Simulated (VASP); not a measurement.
A run of VASP 6.6.1 is set up as follows.

INCAR

```
PREC = Accurate ; ENCUT = 600
EDIFF = 1E-6 ; ISMEAR = -1
SIGMA = 0.05 ; LREAL = False
LASPH = True ; NELM = 120
ALGO = Normal ; ISIF = 2
LWAVE = False ; LCHARG = False
GGA = PS ; NBANDS = 7
GGA_COMPAT = False
```

The input KPOINTS:

```
regular mesh
0
Gamma
  21 21 21
```

POSCAR

```
Be
1.0
    2.1770280901      0.0000000000      0.0000000000
    0.0000000000      2.1770280901      0.0000000000
    0.0000000000      0.0000000000      2.1770280901
Be
1
Direct
    0.0000000000      0.0000000000      0.0000000000
```

Potentials or basis: VASP PAW PBE potentials, release 64 (Be).

Launch:

```bash
$ cat potpaw_PBE.64/Be/POTCAR > POTCAR
$ mpirun -np 1 vasp_std > vasp.out
```

Task: Predict the band gap on the k mesh.

Result: Zero (bands 1 and 2 overlap by 6.73 eV).

Task: What does it give for the pressure?

Result: -0.9 GPa.

Caveat: the PAW data sets were made with another functional, which shifts forces and pressure a little.

The PBEsol single point behind this needed 7.6 s (wall time) on one MPI rank of Intel Xeon 8481C. The host was shared with other jobs, which can slow a run.
